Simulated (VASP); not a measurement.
Write the native input for VASP 6.6.1 that does the following.

```
Task                   : single point
Functional             : PBE
Potentials or basis    : VASP PAW PBE potentials, release 64 (Co, O)
Cutoff                 : 520 eV
k mesh                 : 14 × 14 × 14
Occupations            : gaussian, width 0.05 eV
Spin                   : no spin polarisation
Dipole correction      : no
Further INCAR settings : ALGO = Normal; EDIFF = 1e-06; NBANDS = 14
```

The structure of CoO lies in POSCAR:

```
CoO
1.0
    0.0000000000      2.0778836380      2.0778836380
    2.0778836380      0.0000000000      2.0778836380
    2.0778836380      2.0778836380      0.0000000000
Co O
1 1
Direct
    0.0000000000      0.0000000000      0.0000000000
    0.5000000000      0.5000000000      0.5000000000
```

This cell differs from its parent crystal: volume scaled by 1.040.

One way to write it, as run:

INCAR

```
ALGO = Normal
EDIFF = 1E-6
ENCUT = 520
GGA = PE
ISIF = 2
ISMEAR = 0
LASPH = T
LCHARG = F
LREAL = F
LWAVE = F
NBANDS = 14
NELM = 80
PREC = Accurate
SIGMA = 0.05
```

KPOINTS

```
k-points
0
Gamma
  14 14 14
```

Potentials or basis: VASP PAW PBE potentials, release 64 (Co, O).

The run is started by

```sh
$ cat potpaw_PBE.64/Co/POTCAR potpaw_PBE.64/O/POTCAR > POTCAR
$ mpirun -np 1 vasp_std > vasp.out
```

It gave:

```
Pressure : -7.9 GPa
```

Caveat: an odd number of electrons without spin polarisation forces a metal; a magnetic or distorted state may lie lower; the run has no spin polarisation.

Run time: 13 s on 1 thread of Intel(R) Xeon(R) Platinum 8488C (Sapphire Rapids), with other jobs on the host, peak memory 0.16 GiB.
